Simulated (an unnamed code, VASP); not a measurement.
## One calculation of BN, two programs

```
CELL_PARAMETERS angstrom
2.56200 0.00000 0.00000
-1.28100 2.21876 0.00000
0.00000 0.00000 28.00000
ATOMIC_POSITIONS crystal
B 0.33333 0.66667 0.50000
N 0.66667 0.33333 0.50000
```

Alike in both runs: task single point; functional PBE; dispersion D3(BJ); k mesh 12 × 12 × 1; occupations gaussian, width 0.02 eV; no spin polarisation.

|  | VASP | unnamed code |
| --- | --- | --- |
| version | VASP 6.6.1 | unnamed code |
| potentials or method | VASP PAW PBE potentials, release 64 (B, N), cutoff 520 eV | scalar-relativistic, plane waves, PAW |
| valence electrons in the cell | 8 | 8 |

|  | VASP | unnamed code | unnamed code less VASP |
| --- | --- | --- | --- |
| gap on the k mesh at the Fermi level (eV) | 4.51 | 4.51 | -0.001 |
| least direct gap on the mesh (eV) | 4.51 | 4.51 | -0.001 |

How long it took:

|  | VASP | unnamed code |
| --- | --- | --- |
| wall time | not given | 3.8 s |
| run on | 1 core | 1 thread |
| processor | Intel Xeon 6975P-C (Granite Rapids) | Arm Neoverse V2 |
| launch command | `mpirun -np 1 vasp_std > vasp.out` | `dft run input.yaml --threads 1 --pin off --max-ram 3072MiB --backend cpu --events-out ev --progress --plain --runs-dir out` |

Each run was timed once on a shared host, so it is rough. A run may also have computed things that aren't shown. The unnamed code was a development build.
